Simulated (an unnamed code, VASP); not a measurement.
Two plane-wave programs on BaC2

The input INCAR:

```
SYSTEM = BaC2
PREC = Accurate ; ENCUT = 600
EDIFF = 1E-6 ; ISMEAR = 0
SIGMA = 0.1 ; LREAL = .False.
LASPH = .True. ; NELM = 120
ALGO = Normal ; ISIF = 2
LWAVE = .False. ; LCHARG = .False.
NBANDS = 27 ; GGA_COMPAT = .False.
```

File KPOINTS:

```
Automatic mesh
0
Gamma
  4 4 4
  0 0 0
```

File POSCAR:

```
BaC2
1.0
    3.8304700000     -2.3886270000      0.0000000000
    3.8304700000      2.3886270000      0.0000000000
   -2.8809290000      0.0000000000      7.8273930000
Ba C
2 4
Direct
    0.8102100000      0.1897900000      0.7500000000
    0.1897900000      0.8102100000      0.2500000000
    0.5859720000      0.8932780000      0.9455270000
    0.1067220000      0.4140280000      0.5544730000
    0.8932780000      0.5859720000      0.4455270000
    0.4140280000      0.1067220000      0.0544730000
```

Input for the unnamed code:

```yaml
crystal:
  lattice:
    - [3.83047, -2.388627, 0.0]
    - [3.83047, 2.388627, 0.0]
    - [-2.880929, 0.0, 7.827393]
  atoms:
    - { symbol: Ba, position: [0.81021, 0.18979, 0.75] }
    - { symbol: Ba, position: [0.18979, 0.81021, 0.25] }
    - { symbol: C, position: [0.585972, 0.893278, 0.945527] }
    - { symbol: C, position: [0.106722, 0.414028, 0.554473] }
    - { symbol: C, position: [0.893278, 0.585972, 0.445527] }
    - { symbol: C, position: [0.414028, 0.106722, 0.054473] }
basis:
  ecutwfc: 420
kpoints:
  mp_grid: { grid: [4, 4, 4] }
hamiltonian:
  xc: lda
  pseudopotentials: { kind: paw, paw: { folder: soft_1 } }
scf:
  occupations: { method: gaussian, width: 0.1 }
output:
  forces: true
  stress: true
  eigenvalues: true
```

Alike in both runs: task single point; functional LDA; k mesh 4 × 4 × 4; occupations gaussian, width 0.1 eV; no spin polarisation.

```csv
,VASP,unnamed code
version,VASP 6.6.1,unnamed code
potentials or method,"VASP PAW LDA potentials, release 64 (Ba_sv, C), cutoff 600 eV","scalar-relativistic, plane waves, PAW"
valence electrons in the cell,36,36
```

The unnamed code gave:

| Quantity | Value |
| --- | --- |
| gap on the k mesh at the Fermi level (eV) | 2.00 |
| least direct gap on the mesh (eV) | 2.05 |
| pressure (GPa) | -4.2 |
| traceless stress, the component that is largest in VASP (GPa) | 0.58 |
| rms of the force components (eV/Å) | 0.268 |

Q: Estimate VASP's values.

A: gap on the k mesh at the Fermi level (eV): 1.96; least direct gap on the mesh (eV): 2.01; pressure (GPa): -3.6; traceless stress, the component that is largest in VASP (GPa): 0.52; rms of the force components (eV/Å): 0.237.

The unnamed code warns that its potentials were made for another functional, while VASP's fit it. LDA's correlation is that of Perdew and Zunger in VASP and of Perdew and Wang (1992) in the unnamed code. Atom by atom the forces differ by 0.031 eV/Å (rms over components).

Neither program's run includes spin-orbit coupling.

Run times:

- unnamed code: 1.9 s of wall time on 4 threads of an Arm Neoverse V1, started by `dft run input.yaml --threads 4 --pin off --max-ram 10240MiB --backend cpu --events-out ev --progress --plain --runs-dir out`.

Each time is that of a single run on a host shared with other jobs, which can slow it. A time includes anything else that the run computed. The unnamed code was a development build.
